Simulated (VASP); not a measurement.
# GaN (F-43m) in VASP: single point with PBE

Aim: the single point of GaN with PBE.

All numbers are computed with VASP 6.6.1; they aren't measurements. Logs are shortened: lines on timing, memory, paths and dates and some standing lists are left out, and cuts for length are marked.

**1. The cell of the first run**

The structure is cubic, space group F-43m (No. 216). Conventional cell: a = 4.549 Å, b = 4.549 Å, c = 4.549 Å, α = 90.00°, β = 90.00°, γ = 90.00°. Within 2.6 Å of Ga (site symmetry -43m) lie 4 N at 1.97 Å. Within 2.6 Å of N (site symmetry -43m) lie 4 Ga at 1.97 Å.

**2. Single point, PBE**

File INCAR:

```
ALGO = Normal
EDIFF = 1E-6
ENCUT = 600
GGA = PE
GGA_COMPAT = F
ISIF = 2
ISMEAR = 0
LASPH = T
LCHARG = F
LREAL = F
LWAVE = F
NBANDS = 16
NELM = 120
PREC = Accurate
SIGMA = 0.02
```

File KPOINTS:

```
k-points
0
Gamma
  10 10 10
```

File POSCAR:

```
GaN
1.0
    0.0000000000      2.2744141206      2.2744141206
    2.2744141206      0.0000000000      2.2744141206
    2.2744141206      2.2744141206      0.0000000000
Ga N
1 1
Direct
    0.0000000000      0.0000000000      0.0000000000
    0.2500000000      0.2500000000      0.2500000000
```

Potentials or basis: VASP PAW PBE potentials, release 64 (Ga_d, N).

Run with:

```console
$ cat potpaw_PBE.64/Ga_d/POTCAR potpaw_PBE.64/N/POTCAR > POTCAR
$ mpirun -np 1 vasp_std > vasp.out
```

OUTCAR:

```text
EDIFF = 1E-6
   ENCUT = 600
   GGA = PE
   ISIF = 2
   ISMEAR = 0
   LASPH = T
   LREAL = F
   NELM = 120
   PREC = Accurate

 ion  position               nearest neighbor table
   1  0.000  0.000  0.000-   2 1.97   2 1.97   2 1.97   2 1.97
   2  0.250  0.250  0.250-   1 1.97   1 1.97   1 1.97   1 1.97

  LATTYP: Found a face centered cubic cell.
 ALAT       =     4.5488282412

  Lattice vectors:

 A1 = (   0.0000000000,   2.2744141206,   2.2744141206)
 A2 = (   2.2744141206,   0.0000000000,   2.2744141206)
 A3 = (   2.2744141206,   2.2744141206,   0.0000000000)

Analysis of symmetry for initial positions (statically):
=====================================================================
 Subroutine PRICEL returns:
 Original cell was already a primitive cell.

 Routine SETGRP: Setting up the symmetry group for a
 face centered cubic supercell.

 Subroutine GETGRP returns: Found 24 space group operations
 (whereof 24 operations were pure point group operations)
 out of a pool of 48 trial point group operations.

The static configuration has the point symmetry T_d .

Analysis of symmetry for dynamics (positions and initial velocities):
=====================================================================
 Subroutine PRICEL returns:
 Original cell was already a primitive cell.

 Routine SETGRP: Setting up the symmetry group for a
 face centered cubic supercell.

 Subroutine GETGRP returns: Found 24 space group operations
 (whereof 24 operations were pure point group operations)
 out of a pool of 48 trial point group operations.

The dynamic configuration has the point symmetry T_d .

 Subroutine INISYM returns: Found 24 space group operations
 (whereof 24 operations are pure point group operations),
 and found     1 'primitive' translations

----------------------------------------------------------------------------------------

                                     Primitive cell

  volume of cell :      23.5309

  direct lattice vectors                    reciprocal lattice vectors
     0.000000000  2.274414121  2.274414121    -0.219836834  0.219836834  0.219836834
     2.274414121  0.000000000  2.274414121     0.219836834 -0.219836834  0.219836834
     2.274414121  2.274414121  0.000000000     0.219836834  0.219836834 -0.219836834

  length of vectors
     3.216507296  3.216507296  3.216507296     0.380768566  0.380768566  0.380768566

  position of ions in fractional coordinates (direct lattice)
     0.000000000  0.000000000  0.000000000
     0.250000000  0.250000000  0.250000000

  ion indices of the primitive-cell ions
   primitive index   ion index
                 1           1
                 2           2

----------------------------------------------------------------------------------------

 KPOINTS: k-points

Automatic generation of k-mesh.
 Grid dimensions read from file:
 generate k-points for:   10   10   10

 Generating k-lattice:

  Cartesian coordinates                     Fractional coordinates (reciprocal lattice)
    -0.021983683  0.021983683  0.021983683     0.100000000  0.000000000  0.000000000
     0.021983683 -0.021983683  0.021983683     0.000000000  0.100000000  0.000000000
     0.021983683  0.021983683 -0.021983683     0.000000000  0.000000000  0.100000000

  Length of vectors
     0.038076857  0.038076857  0.038076857

  Shift w.r.t. Gamma in fractional coordinates (k-lattice)
     0.000000000  0.000000000  0.000000000

 Subroutine IBZKPT returns following result:
 ===========================================

 Found     47 irreducible k-points:

 Following reciprocal coordinates:
            Coordinates               Weight
  0.000000  0.000000  0.000000      1.000000
  0.100000  0.000000  0.000000      8.000000
  0.200000  0.000000  0.000000      8.000000
  0.300000  0.000000  0.000000      8.000000
  0.400000  0.000000  0.000000      8.000000
  0.500000  0.000000  0.000000      4.000000
[... 16 lines left out ...]
  0.300000  0.300000  0.000000      6.000000
  0.400000  0.300000  0.000000     24.000000
 [... further k-points ...]
   k-points           NKPTS =     47   k-points in BZ     NKDIM =     47   number of bands    NBANDS=     16
   number of dos      NEDOS =    301   number of ions     NIONS =      2
   total plane-waves  NPLWV =  21952
   dimension x,y,z NGX =    28 NGY =   28 NGZ =   28
   dimension x,y,z NGXF=    56 NGYF=   56 NGZF=   56
   ions per type =               1   1
   NGX,Y,Z   is equivalent  to a cutoff of  14.47, 14.47, 14.47 a.u.
   NGXF,Y,Z  is equivalent  to a cutoff of  28.94, 28.94, 28.94 a.u.
 SYSTEM =  unknown system
   PREC   = accura    normal or accurate (medium, high low for compatibility)
   ISTART =      0    job   : 0-new  1-cont  2-samecut
   ICHARG =      2    charge: 1-file 2-atom 10-const
   ISPIN  =      1    spin polarized calculation?
   LNONCOLLINEAR =      F non collinear calculations
   LSORBIT =      F    spin-orbit coupling
   LASPH  =      T    aspherical Exc in radial PAW
   ENCUT  =  600.0 eV  44.10 Ry    6.64 a.u.   6.42  6.42  6.42*2*pi/ulx,y,z
   NELM   =    120;   NELMIN=  2; NELMDL= -5     # of ELM steps
   EDIFF  = 0.1E-05   stopping-criterion for ELM
   LREAL  =      F    real-space projection
   EDIFFG = 0.1E-04   stopping-criterion for IOM
   NSW    =      0    number of steps for IOM
   IBRION =     -1    ionic relax: 0-MD 1-quasi-New 2-CG
   NFREE  =      0    steps in history (QN), initial steepest desc. (CG)
   ISIF   =      2    stress and relaxation
   ISYM   =      2    0-nonsym 1-usesym 2-fastsym
   POTIM  = 0.5000    time-step for ionic-motion
   TEBEG  =    0.0;   TEEND  =   0.0 temperature during run
   PSTRESS=    0.0 pullay stress
   NELECT =      18.0000    total number of electrons
   NUPDOWN=      -1.0000    fix difference up-down
   EMIN   =  10.00;   EMAX   =-10.00  energy-range for DOS
   EFERMI =   0.00;   METHOD = LEGACY
   ISMEAR =     0;   SIGMA  =   0.02  broadening in eV -4-tet -1-fermi 0-gaus
   EFERMI_NEDOS =   21; number of points for ismear=-14 and -15
   IALGO  =     38    algorithm
   IMIX   =      4    mixing-type and parameters
     AMIX     =   0.40;   BMIX     =  1.00
     AMIX_MAG =   1.60;   BMIX_MAG =  1.00
  volume/ion in A,a.u.               =      11.77        79.40
  Fermi-wavevector in a.u.,A,eV,Ry     =   1.497222  2.829339 30.499812  2.241673
  Thomas-Fermi vector in A             =   2.609137
   LORBIT       =      0    0 simple, 1 ext, 2 COOP (PROOUT), +10 PAW based schemes
   GGA     = PE    functional components
   LHFCALC =     F    Hartree Fock is set to
   AEXX    =    0.0000 exact exchange contribution
   IVDW    =     0    specifies the selected vdW correction
   LEPSILON=     F    determine dielectric tensor
   LRPA    =     F    only Hartree local field effects (RPA)
 non-spin polarized calculation
 Gauss-broadening in eV      SIGMA  =   0.02
  energy-cutoff  :      600.00
  volume of cell :       23.53
 maximum number of plane-waves:       801
 NGX is ok and might be reduce to    28

 number of electron      18.0000002 magnetization

 Free energy of the ion-electron system (eV)
  ---------------------------------------------------
  ext. energy  EPLUGINS =         0.00000000
  ---------------------------------------------------
  free energy    TOTEN  =       -12.15503901 eV

  energy without entropy =      -12.15503901  energy(sigma->0) =      -12.15503901

 E-fermi :   5.0744     XC(G=0): -11.5196

 val. band max:        4.9844382324   @ k =   0.0000   0.0000   0.0000
 cond. band min:       6.5299988333   @ k =   0.0000   0.0000   0.0000
 fundamental gap:      1.5455606009
 Fermi energy:         5.0744089335

 k-point     1 :       0.0000    0.0000    0.0000
  band No.  band energies     occupation
      1     -10.7171      2.00000
      2      -8.4384      2.00000
      3      -8.4384      2.00000
      4      -8.4384      2.00000
      5      -8.1458      2.00000
      6      -8.1458      2.00000
[... 8 lines left out ...]
     15      23.6299      0.00000
     16      23.6299      0.00000

 k-point     2 :       0.1000    0.0000    0.0000
  band No.  band energies     occupation
      1     -10.6137      2.00000
      2      -8.4259      2.00000
      3      -8.4259      2.00000
      4      -8.3974      2.00000
      5      -8.1469      2.00000
      6      -8.1469      2.00000
[... 8 lines left out ...]
     15      22.3491      0.00000
     16      22.3491      0.00000

 k-point     3 :       0.2000    0.0000    0.0000
  band No.  band energies     occupation
      1     -10.3572      2.00000
      2      -8.3968      2.00000
      3      -8.3968      2.00000
      4      -8.2282      2.00000
      5      -8.1457      2.00000
      6      -8.1457      2.00000
[... 8 lines left out ...]
     15      21.5906      0.00000
     16      21.5906      0.00000

 k-point     4 :       0.3000    0.0000    0.0000
  band No.  band energies     occupation
      1     -10.0940      2.00000
      2      -8.3710      2.00000
      3      -8.3710      2.00000
      4      -8.1331      2.00000
      5      -8.1331      2.00000
      6      -7.8279      2.00000
[... 8 lines left out ...]
     15      22.0377      0.00000
     16      22.0377      0.00000
[... 324 lines left out ...]
 k-point    22 :      -0.2000    0.2000    0.0000
  band No.  band energies     occupation
      1     -10.0138      2.00000
      2      -8.3556      2.00000
      3      -8.3427      2.00000
      4      -8.1658      2.00000
      5      -8.1526      2.00000
      6      -7.6589      2.00000
[... 8 lines left out ...]
     15      22.0763      0.00000
     16      25.2016      0.00000

 k-point    23 :       0.3000    0.3000    0.0000
  band No.  band energies     occupation
      1      -9.9384      2.00000
      2      -8.2959      2.00000
      3      -8.2638      2.00000
      4      -8.2638      2.00000
      5      -8.0993      2.00000
      6      -7.6359      2.00000
[... 8 lines left out ...]
     15      26.7516      0.00000
     16      26.9815      0.00000

 k-point    24 :       0.4000    0.3000    0.0000
  band No.  band energies     occupation
      1      -9.8405      2.00000
      2      -8.3146      2.00000
      3      -8.2321      2.00000
      4      -8.2320      2.00000
      5      -8.0899      2.00000
      6      -7.1885      2.00000
[... 8 lines left out ...]
     15      26.8407      0.00000
     16      27.1112      0.00000

 [... further k-points ...]
[... 5 lines left out ...]
  --------------------------------------------------------------------------------------
  -------------------------------------------------------------------------------------
  Total       -0.0119501     -0.0119501     -0.0119501     -0.0000000     -0.0000000     -0.0000000
  in kB       -0.8136577     -0.8136577     -0.8136577     -0.0000000     -0.0000000     -0.0000000
  external PRESSURE =      -0.8136577 kB  Pullay stress =       0.0000000 kB

 VOLUME and BASIS-vectors are now :
 -----------------------------------------------------------------------------
  energy-cutoff  :      600.00
  volume of cell :       23.53
      direct lattice vectors                 reciprocal lattice vectors
     0.000000000  2.274414121  2.274414121    -0.219836834  0.219836834  0.219836834
     2.274414121  0.000000000  2.274414121     0.219836834 -0.219836834  0.219836834
     2.274414121  2.274414121  0.000000000     0.219836834  0.219836834 -0.219836834

 POSITION                                       TOTAL-FORCE (eV/Angst)
 -----------------------------------------------------------------------------------
      0.00000      0.00000      0.00000         0.000000      0.000000      0.000000
      1.13721      1.13721      1.13721        -0.000000     -0.000000     -0.000000
 -----------------------------------------------------------------------------------
    total drift:                                0.000000      0.000000      0.000000

  FREE ENERGIE OF THE ION-ELECTRON SYSTEM (eV)
  ---------------------------------------------------
  free  energy   TOTEN  =       -12.1550390064 eV

  energy  without entropy=      -12.1550390064  energy(sigma->0) =      -12.15503901
```

It took 21 s on 1 thread of Intel Xeon 8481C, shared host; peak memory 0.17 GiB.

Results:

```yaml
Free_energy: -12.1550 eV
Pressure: -0.1 GPa
Band_gap_on_the_k_mesh: 1.55 eV
```
